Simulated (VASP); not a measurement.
# CoPdO2 (R-3m) in VASP: further runs

CoPdO2 is run at these levels: PBE+U; tasks: single point.

All numbers are computed with VASP 6.6.1; they aren't measurements. Logs are shortened: lines on timing, memory, paths and dates and some standing lists are left out, and cuts for length are marked.

**1. The cell of the first run**

The structure is trigonal, space group R-3m (No. 166). The conventional cell has a = 2.867 Å, b = 2.867 Å, c = 17.823 Å, α = 90.00°, β = 90.00°, γ = 120.00°. Within 2.5 Å of Co (site symmetry -3m) lie 6 O at 1.92 Å. Within 2.7 Å of Pd (site symmetry -3m) lie 2 O at 2.00 Å. Within 2.6 Å of O (site symmetry 3m) lie 3 Co at 1.92 Å and 1 Pd at 2.00 Å and 3 O at 2.55 Å.

**2. Single point, PBE+U, collinear spin**

INCAR

```
SYSTEM = CoPdO2
  ALGO = Normal
  EDIFF = 1E-6
  ENCUT = 600
  GGA = PE
  GGA_COMPAT = .FALSE.
  ISIF = 2
  ISMEAR = 0
  ISPIN = 2
  LASPH = .TRUE.
  LCHARG = .FALSE.
  LDAU = .TRUE.
  LDAUJ = 0 0 0
  LDAUL = 2 -1 -1
  LDAUPRINT = 1
  LDAUTYPE = 2
  LDAUU = 3.3 0 0
  LMAXMIX = 4
  LORBIT = 11
  LREAL = .FALSE.
  LWAVE = .FALSE.
  MAGMOM = 0.05 0.05 0 0
  NBANDS = 28
  NELM = 200
  PREC = Accurate
  SIGMA = 0.05
```

KPOINTS

```
k-points
0
G
  8 8 8
  0 0 0
```

POSCAR

```
CoPdO2
1.0
    1.4337242912      0.8277611055      5.9408760054
   -1.4337242912      0.8277611055      5.9408760054
    0.0000000000     -1.6555222110      5.9408760054
Co Pd O
1 1 2
Direct
    0.5000000000      0.5000000000      0.5000000000
    0.0000000000      0.0000000000      0.0000000000
    0.8876596922      0.8876596922      0.8876596922
    0.1123403078      0.1123403078      0.1123403078
```

Potentials or basis: VASP PAW PBE potentials, release 64 (Co, Pd, O).

Started as:

```console
$ cat potpaw_PBE.64/Co/POTCAR potpaw_PBE.64/Pd/POTCAR potpaw_PBE.64/O/POTCAR > POTCAR
$ mpirun -np 1 vasp_std > vasp.out
```

OUTCAR:

```text
SYSTEM = CoPdO2
   EDIFF = 1E-6
   ENCUT = 600
   GGA = PE
   ISIF = 2
   ISMEAR = 0
   ISPIN = 2
   LASPH = .TRUE.
   LORBIT = 11
   LREAL = .FALSE.
   NELM = 200
   PREC = Accurate

 ion  position               nearest neighbor table
   1  0.500  0.500  0.500-   4 1.92   4 1.92   3 1.92   3 1.92   4 1.92   3 1.92
   2  0.000  0.000  0.000-   3 2.00   4 2.00
   3  0.888  0.888  0.888-   1 1.92   1 1.92   1 1.92   2 2.00
   4  0.112  0.112  0.112-   1 1.92   1 1.92   1 1.92   2 2.00

  LATTYP: Found a trigonal (rhomboedric) cell.
 ALAT       =     6.1672328886
 COS(alpha) =     0.8919112274

  Lattice vectors:

 A1 = (   1.4337242912,   0.8277611055,   5.9408760054)
 A2 = (  -1.4337242912,   0.8277611055,   5.9408760054)
 A3 = (   0.0000000000,  -1.6555222110,   5.9408760054)

Analysis of symmetry for initial positions (statically):
=====================================================================
 Subroutine PRICEL returns:
 Original cell was already a primitive cell.

 Routine SETGRP: Setting up the symmetry group for a
 trigonal (rhombohedral) supercell.

 Subroutine GETGRP returns: Found 12 space group operations
 (whereof 12 operations were pure point group operations)
 out of a pool of 12 trial point group operations.

The static configuration has the point symmetry D_3d.

Analysis of symmetry for dynamics (positions and initial velocities):
=====================================================================
 Subroutine PRICEL returns:
 Original cell was already a primitive cell.

 Routine SETGRP: Setting up the symmetry group for a
 trigonal (rhombohedral) supercell.

 Subroutine GETGRP returns: Found 12 space group operations
 (whereof 12 operations were pure point group operations)
 out of a pool of 12 trial point group operations.

The dynamic configuration has the point symmetry D_3d.

Analysis of structural, dynamic, and magnetic symmetry:
=====================================================================
 Subroutine PRICEL returns:
 Original cell was already a primitive cell.

 Routine SETGRP: Setting up the symmetry group for a
 trigonal (rhombohedral) supercell.

 Subroutine GETGRP returns: Found 12 space group operations
 (whereof 12 operations were pure point group operations)
 out of a pool of 12 trial point group operations.

The overall configuration has the point symmetry D_3d.

 Subroutine INISYM returns: Found 12 space group operations
 (whereof 12 operations are pure point group operations),
 and found     1 'primitive' translations

----------------------------------------------------------------------------------------

                                     Primitive cell

  volume of cell :      42.3031

  direct lattice vectors                    reciprocal lattice vectors
     1.433724291  0.827761106  5.940876005     0.348742086  0.201346337  0.056108448
    -1.433724291  0.827761106  5.940876005    -0.348742086  0.201346337  0.056108448
     0.000000000 -1.655522211  5.940876005     0.000000000 -0.402692674  0.056108448

  length of vectors
     6.167232889  6.167232889  6.167232889     0.406582769  0.406582769  0.406582769

  position of ions in fractional coordinates (direct lattice)
     0.500000000  0.500000000  0.500000000
     0.000000000  0.000000000  0.000000000
     0.887659692  0.887659692  0.887659692
     0.112340308  0.112340308  0.112340308

  ion indices of the primitive-cell ions
   primitive index   ion index
                 1           1
                 2           2
                 3           3
                 4           4

----------------------------------------------------------------------------------------

 KPOINTS: k-points

Automatic generation of k-mesh.
 Grid dimensions read from file:
 generate k-points for:    8    8    8

 Generating k-lattice:

  Cartesian coordinates                     Fractional coordinates (reciprocal lattice)
     0.043592761  0.025168292  0.007013556     0.125000000 -0.000000000 -0.000000000
    -0.043592761  0.025168292  0.007013556    -0.000000000  0.125000000 -0.000000000
     0.000000000 -0.050336584  0.007013556    -0.000000000 -0.000000000  0.125000000

  Length of vectors
     0.050822846  0.050822846  0.050822846

  Shift w.r.t. Gamma in fractional coordinates (k-lattice)
     0.000000000  0.000000000  0.000000000

 Subroutine IBZKPT returns following result:
 ===========================================

 Found     65 irreducible k-points:

 Following reciprocal coordinates:
            Coordinates               Weight
  0.000000  0.000000  0.000000      1.000000
  0.125000 -0.000000  0.000000      6.000000
  0.250000 -0.000000  0.000000      6.000000
  0.375000 -0.000000  0.000000      6.000000
  0.500000 -0.000000  0.000000      3.000000
  0.125000  0.125000  0.000000      6.000000
[... 16 lines left out ...]
  0.250000  0.125000  0.125000      6.000000
  0.375000  0.125000  0.125000      6.000000
 [... further k-points ...]
[... 74 lines left out ...]

  0.7719 -0.0000 -0.0000  0.2697 -0.0000
 -0.0000  0.5845  0.0000 -0.0000  0.2697
 -0.0000  0.0000  0.9669 -0.0000  0.0000
  0.2697 -0.0000 -0.0000  0.5845 -0.0000
 -0.0000  0.2697  0.0000 -0.0000  0.7719

 occupancies and eigenvectors

  o =  0.3927  v =  0.5796  0.0000  0.0000 -0.8149  0.0000  0.0000  0.0000  0.0000  0.0000  0.0000      0.0000  0.0000  0.0000  0.0000  0.0000  0.0000  0.0000  0.0000  0.0000  0.0000
  o =  0.3927  v =  0.0000 -0.8149 -0.0000  0.0000  0.5796  0.0000  0.0000  0.0000  0.0000  0.0000      0.0000  0.0000  0.0000  0.0000  0.0000  0.0000  0.0000  0.0000  0.0000  0.0000
  o =  0.3927  v =  0.0000  0.0000  0.0000  0.0000  0.0000  0.5796  0.0000  0.0000 -0.8149  0.0000      0.0000  0.0000  0.0000  0.0000  0.0000  0.0000  0.0000  0.0000  0.0000  0.0000
  o =  0.3927  v =  0.0000  0.0000  0.0000  0.0000  0.0000  0.0000 -0.8149 -0.0000  0.0000  0.5796      0.0000  0.0000  0.0000  0.0000  0.0000  0.0000  0.0000  0.0000  0.0000  0.0000
  o =  0.9638  v = -0.8149  0.0000  0.0000 -0.5796  0.0000  0.0000  0.0000  0.0000  0.0000  0.0000      0.0000  0.0000  0.0000  0.0000  0.0000  0.0000  0.0000  0.0000  0.0000  0.0000
  o =  0.9638  v =  0.0000 -0.5796  0.0000 -0.0000 -0.8149  0.0000  0.0000  0.0000  0.0000  0.0000      0.0000  0.0000  0.0000  0.0000  0.0000  0.0000  0.0000  0.0000  0.0000  0.0000
  o =  0.9638  v =  0.0000  0.0000  0.0000  0.0000  0.0000 -0.8149  0.0000  0.0000 -0.5796  0.0000      0.0000  0.0000  0.0000  0.0000  0.0000  0.0000  0.0000  0.0000  0.0000  0.0000
  o =  0.9638  v =  0.0000  0.0000  0.0000  0.0000  0.0000  0.0000 -0.5796  0.0000 -0.0000 -0.8149      0.0000  0.0000  0.0000  0.0000  0.0000  0.0000  0.0000  0.0000  0.0000  0.0000
  o =  0.9669  v =  0.0000  0.0000  0.0000  0.0000  0.0000  0.0000 -0.0000 -1.0000 -0.0000 -0.0000      0.0000  0.0000  0.0000  0.0000  0.0000  0.0000  0.0000  0.0000  0.0000  0.0000
  o =  0.9669  v =  0.0000 -0.0000 -1.0000 -0.0000 -0.0000  0.0000  0.0000  0.0000  0.0000  0.0000      0.0000  0.0000  0.0000  0.0000  0.0000  0.0000  0.0000  0.0000  0.0000  0.0000

 number of electron      30.9999997 magnetization       0.0026220

 Free energy of the ion-electron system (eV)
  ---------------------------------------------------
  ext. energy  EPLUGINS =         0.00000000
  ---------------------------------------------------
  free energy    TOTEN  =       -23.50371013 eV

  energy without entropy =      -23.50028862  energy(sigma->0) =      -23.50199937

 E-fermi :   7.1258     XC(G=0): -12.2981

 val. band max:        7.1253581568   @ k =  -0.3750   0.5000   0.2500
 cond. band min:       7.1270407714   @ k =  -0.3750   0.5000   0.2500
 fundamental gap:      0.0016826146
 Fermi energy:         7.1257588683

 spin component 1

 k-point     1 :       0.0000    0.0000    0.0000
  band No.  band energies     occupation
      1     -13.2011      1.00000
      2     -11.3837      1.00000
      3      -1.0474      1.00000
      4       1.5851      1.00000
      5       1.5851      1.00000
      6       2.4389      1.00000
[... 1433 lines left out ...]
     26      25.3681      0.00000
     27      26.5803      0.00000

 [... further k-points ...]

 [bands above 27 left out]

------------------------ aborting loop because EDIFF is reached ----------------------------------------

  FORCE on cell =-STRESS in cart. coord.  units (eV):
  Direction    XX          YY          ZZ          XY          YZ          ZX
  --------------------------------------------------------------------------------------
  -------------------------------------------------------------------------------------
  Total       -0.3518479     -0.3518479     -0.1211681      0.0000000     -0.0000000     -0.0000000
  in kB      -13.3257960    -13.3257960     -4.5890884      0.0000000     -0.0000000     -0.0000000
  external PRESSURE =     -10.4135602 kB  Pullay stress =       0.0000000 kB

 VOLUME and BASIS-vectors are now :
 -----------------------------------------------------------------------------
  energy-cutoff  :      600.00
  volume of cell :       42.30
      direct lattice vectors                 reciprocal lattice vectors
     1.433724291  0.827761106  5.940876005     0.348742086  0.201346337  0.056108448
    -1.433724291  0.827761106  5.940876005    -0.348742086  0.201346337  0.056108448
     0.000000000 -1.655522211  5.940876005     0.000000000 -0.402692674  0.056108448

 POSITION                                       TOTAL-FORCE (eV/Angst)
 -----------------------------------------------------------------------------------
      0.00000      0.00000      8.91131        -0.000000     -0.000000     -0.000000
      0.00000      0.00000      0.00000         0.000000     -0.000000     -0.000000
      0.00000      0.00000     15.82043         0.000000      0.000000     -0.065172
      0.00000      0.00000      2.00220         0.000000     -0.000000      0.065172
 -----------------------------------------------------------------------------------
    total drift:                               -0.000000     -0.000000      0.000000

  FREE ENERGIE OF THE ION-ELECTRON SYSTEM (eV)
  ---------------------------------------------------
  free  energy   TOTEN  =       -23.5037101279 eV

  energy  without entropy=      -23.5002886160  energy(sigma->0) =      -23.50199937

 total charge

# of ion       s       p       d       tot
------------------------------------------
    1        0.418   0.633   7.325   8.375
    2        0.467   0.453   8.438   9.357
    3        1.553   3.446   0.000   4.999
    4        1.553   3.446   0.000   4.999
--------------------------------------------------
tot          3.991   7.977  15.762  27.730

 magnetization (x)

# of ion       s       p       d       tot
------------------------------------------
    1        0.000   0.000  -0.000  -0.000
    2        0.000   0.000   0.002   0.002
    3        0.000   0.000   0.000   0.000
    4        0.000   0.000   0.000   0.000
--------------------------------------------------
tot          0.000   0.000   0.002   0.002
```

It took 17 min on 1 thread of Oxide Virtual Turin-like, shared host; peak memory 0.51 GiB.

Results:

| Property | Result |
| --- | --- |
| Free energy | -23.5037 eV |
| Pressure | -1.0 GPa |
| Largest force | 0.065 eV/Å |
| Net moment | 0.00 μB per cell |
| Valence electrons inside the program's atomic spheres | Co 8.38; Pd 9.36; O 5.00 |

Forces in eV/Å, atoms in the order of the input:
```
Co   0.000  0.000  0.000
Pd   0.000  0.000  0.000
O    0.000  0.000 -0.065
O    0.000  0.000  0.065
```

Eigenvalues of the final occupation matrices:
| site | spin | trace | eigenvalues |
| --- | --- | --- | --- |
| site 1 d | 1 | 3.68 | 0.39 0.39 0.96 0.96 0.97 |
| site 1 d | 2 | 3.68 | 0.39 0.39 0.96 0.96 0.97 |

**3. Single point, PBE+U, collinear spin, zero start (10.62 Å³/atom)**

This run uses another cell than the first one, of 10.62 Å³/atom.

INCAR

```
SYSTEM = CoPdO2
ALGO     = Normal         ! electronic algorithm
EDIFF    = 1E-6           ! SCF threshold, eV
ENCUT    = 600            ! plane-wave cutoff, eV
GGA      = PE             ! functional
GGA_COMPAT= .FALSE.      
ISIF     = 2              ! what is computed and relaxed
ISMEAR   = 0              ! smearing method
ISPIN    = 2              ! spin polarisation
LASPH    = .TRUE.         ! aspherical terms in the spheres
LCHARG   = .FALSE.        ! write CHGCAR
LDAU     = .TRUE.         ! DFT+U
LDAUJ    = 0 0 0        
LDAUL    = 2 -1 -1        ! shell
LDAUPRINT= 1            
LDAUTYPE = 2            
LDAUU    = 3.3 0 0        ! U, eV
LMAXMIX  = 4              ! l up to which the mixer works
LORBIT   = 11             ! projections on sites
LREAL    = .FALSE.        ! projectors in reciprocal space
LWAVE    = .FALSE.        ! write WAVECAR
MAGMOM   = 0 0 0 0        ! initial moments
NBANDS   = 28             ! bands
NELM     = 200            ! most SCF steps
PREC     = Accurate       ! precision mode
SIGMA    = 0.05           ! smearing width, eV
```

KPOINTS is that of step 2.

POSCAR

```
CoPdO2
1.0
    1.4359379995      0.8290391906      5.9462629579
   -1.4359379995      0.8290391906      5.9462629579
    0.0000000000     -1.6580783812      5.9462629579
Co Pd O
1 1 2
Direct
    0.5000000000      0.5000000000      0.5000000000
    0.0000000000      0.0000000000      0.0000000000
    0.8876358571      0.8876358571      0.8876358571
    0.1123641429      0.1123641429      0.1123641429
```

Potentials or basis: VASP PAW PBE potentials, release 64 (Co, Pd, O).

Started as:

```console
$ cat potpaw_PBE.64/Co/POTCAR potpaw_PBE.64/Pd/POTCAR potpaw_PBE.64/O/POTCAR > POTCAR
$ mpirun -np 1 vasp_std > vasp.out
```

Run time: 15 min. Hardware: 1 thread of Oxide Virtual Turin-like, shared host; peak memory 0.51 GiB.

The run converged. Its results:

```yaml
Free_energy: -23.5025 eV
Pressure: -1.9 GPa
Largest_force: 0.070 eV/Å
Net_moment: 0.00 μB per cell
Valence_electrons_inside_the_program's_atomic_spheres: Co 8.36; Pd 9.35; O 5.00
```

Forces in eV/Å, atoms in the order of the input:
```
Co   0.000  0.000  0.000
Pd   0.000  0.000  0.000
O    0.000  0.000 -0.070
O    0.000  0.000  0.070
```

Stress tensor (GPa, compression positive):
```
-2.12  0.00  0.00
 0.00 -2.12  0.00
 0.00  0.00 -1.36
```

Levels at points of the mesh, in eV from the Fermi level:
Spin up:
```csv
k point,band 13,band 14,band 15,band 16,band 17,band 18,band 19,band 20
"(0.00, 0.00, 0.00)",-2.17,-1.82,-1.22,-1.22,2.52,2.52,3.19,6.77
"(0.50, 0.00, 0.00)",-1.68,-1.01,-0.13,1.07,1.80,2.18,3.79,8.48
"(0.50, 0.50, 0.00)",-1.50,-1.45,-0.13,0.54,2.39,2.47,3.83,9.19
"(0.50, 0.50, 0.50)",-2.20,-1.32,-0.44,-0.44,2.25,2.25,4.46,5.58
```
Spin down:
| k point | band 13 | band 14 | band 15 | band 16 | band 17 | band 18 | band 19 | band 20 |
| --- | --- | --- | --- | --- | --- | --- | --- | --- |
| (0.00, 0.00, 0.00) | -2.17 | -1.82 | -1.22 | -1.22 | 2.52 | 2.52 | 3.19 | 6.77 |
| (0.50, 0.00, 0.00) | -1.68 | -1.01 | -0.13 | 1.07 | 1.80 | 2.18 | 3.79 | 8.48 |
| (0.50, 0.50, 0.00) | -1.50 | -1.45 | -0.13 | 0.54 | 2.39 | 2.47 | 3.83 | 9.19 |
| (0.50, 0.50, 0.50) | -2.20 | -1.32 | -0.44 | -0.44 | 2.25 | 2.25 | 4.46 | 5.58 |

Eigenvalues of the final occupation matrices:
```tsv
site	spin	trace	eigenvalues
site 1 d	1	3.68	0.39 0.39 0.96 0.96 0.97
site 1 d	2	3.68	0.39 0.39 0.96 0.96 0.97
```

Caveat: no moment was typed at the start, so none could form.

**4. Single point, PBE+U, collinear spin, ferromagnetic start**

INCAR

```
SYSTEM = CoPdO2
PREC = Accurate ; ENCUT = 600
EDIFF = 1E-6 ; ISMEAR = 0
SIGMA = 0.05 ; LREAL = .False.
LASPH = .True. ; NELM = 200
ALGO = Normal ; ISIF = 2
LWAVE = .False. ; LCHARG = .False.
ISPIN = 2 ; MAGMOM = 3 3 2 2 0 0 0 0
LORBIT = 11 ; LMAXMIX = 4
LDAU = .True. ; LDAUTYPE = 2
LDAUL = 2 -1 -1 ; LDAUU = 3.3 0 0
LDAUJ = 0 0 0 ; LDAUPRINT = 1
GGA = PE ; NBANDS = 45
GGA_COMPAT = .False.
```

KPOINTS

```
regular mesh
0
Gamma
  5 5 3
  0 0 0
```

POSCAR

```
CoPdO2
1.0
    1.4335266535      0.8276469993      5.9460299915
   -1.4335266535      0.8276469993      5.9460299915
    0.0000000000     -4.9658819958      0.0000000000
Co Pd O
2 2 4
Direct
    0.7500000000      0.7500000000      0.2500000000
    1.2500000000      1.2500000000      0.7500000000
    0.0000000000      0.0000000000      0.0000000000
    0.5000000000      0.5000000000      0.5000000000
    1.3315067156      1.3315067156      0.4438355718
    0.1684932844      0.1684932844      0.0561644281
    1.8315067156      1.8315067156      0.9438355718
    0.6684932844      0.6684932844      0.5561644282
```

Started as:

```console
$ cat potpaw_PBE.64/Co/POTCAR potpaw_PBE.64/Pd/POTCAR potpaw_PBE.64/O/POTCAR > POTCAR
$ mpirun -np 1 vasp_std > vasp.out
```

It took 31 min on 1 thread of Oxide Virtual Turin-like, shared host; peak memory 0.47 GiB.

Results (log left out):

| Item | Value |
| --- | --- |
| Free energy | -45.0405 eV |
| Pressure | 18.6 GPa |
| Largest force | 1.779 eV/Å |
| Net moment | 6.28 μB per cell |
| Site moments | Co +2.88; Pd -0.21; O +0.21 μB |
| Valence electrons inside the program's atomic spheres | Co 8.22; Pd 9.35; O 5.05 |

Forces in eV/Å, atoms in the order of the input:
```
Co   0.000  0.000  0.000
Co   0.000  0.000  0.000
Pd   0.000  0.000  0.000
Pd   0.000  0.000  0.000
O    0.000 -0.005  1.779
O    0.000  0.005 -1.779
O    0.000 -0.005  1.779
O    0.000  0.005 -1.779
```

Stress tensor (GPa, compression positive):
```
19.35  0.00  0.00
 0.00 19.13 -0.14
 0.00 -0.14 17.25
```

Levels at points of the mesh, in eV from the Fermi level:
Spin up:
```tsv
k point	band 32	band 33	band 34	band 35	band 36	band 37
(0.00, 0.00, 0.00)	-0.48	-0.27	0.35	0.36	1.02	2.93
```
Spin down:
```tsv
k point	band 26	band 27	band 28	band 29	band 30	band 31
(0.00, 0.00, 0.00)	-1.17	-0.41	0.18	0.42	0.44	0.56
```

Eigenvalues of the final occupation matrices:
```tsv
site	spin	trace	eigenvalues
site 1 d	1	5.00	0.98 0.98 0.98 1.03 1.03
site 1 d	2	2.16	0.16 0.16 0.43 0.44 0.96
site 2 d	1	5.00	0.98 0.98 0.98 1.03 1.03
site 2 d	2	2.16	0.16 0.16 0.43 0.44 0.96
```

Caveat: the k points lie up to 0.45 Å⁻¹ apart; forces of over 1 eV/Å act on the atoms, so gaps and moduli don't describe the material at rest. The state reached can hang on the start; a lower one may exist.

**5. The runs side by side**

```csv
spin,cell,k mesh,gap on the mesh (eV),pressure (GPa),moment (μB),largest force (eV/Å)
collinear,"a = 6.167 Å, angles 26.9°, 4 atoms, atomic positions A",8 × 8 × 8,none,-1.0,0.00,0.07
"collinear, zero start","a = 6.173 Å, angles 26.9°, 4 atoms, atomic positions A",8 × 8 × 8,none,-1.9,0.00,0.07
"collinear, ferromagnetic start","a = 6.172, b = 6.172, c = 4.966 Å, angles 97.7, 97.7, 26.9°, 8 atoms, atomic positions B",5 × 5 × 3,none,18.6,6.28,1.78
```

Alike in all rows: task single point; level PBE+U; potentials or basis VASP PAW PBE potentials, release 64 (Co, Pd, O); Co d U = 3.3 eV; cutoff (eV) 600; smearing gaussian 0.05 eV.

Caveats: some runs use coarse meshes; no moment was typed at the start, so none could form (at least some runs); forces of over 1 eV/Å act on the atoms, so gaps and moduli don't describe the material at rest (at least some runs).

Total energies depend on the potentials used, so only differences within one code and one set of settings carry meaning.

The gap in the log of VASP goes by the Fermi energy; the results here count the filled bands.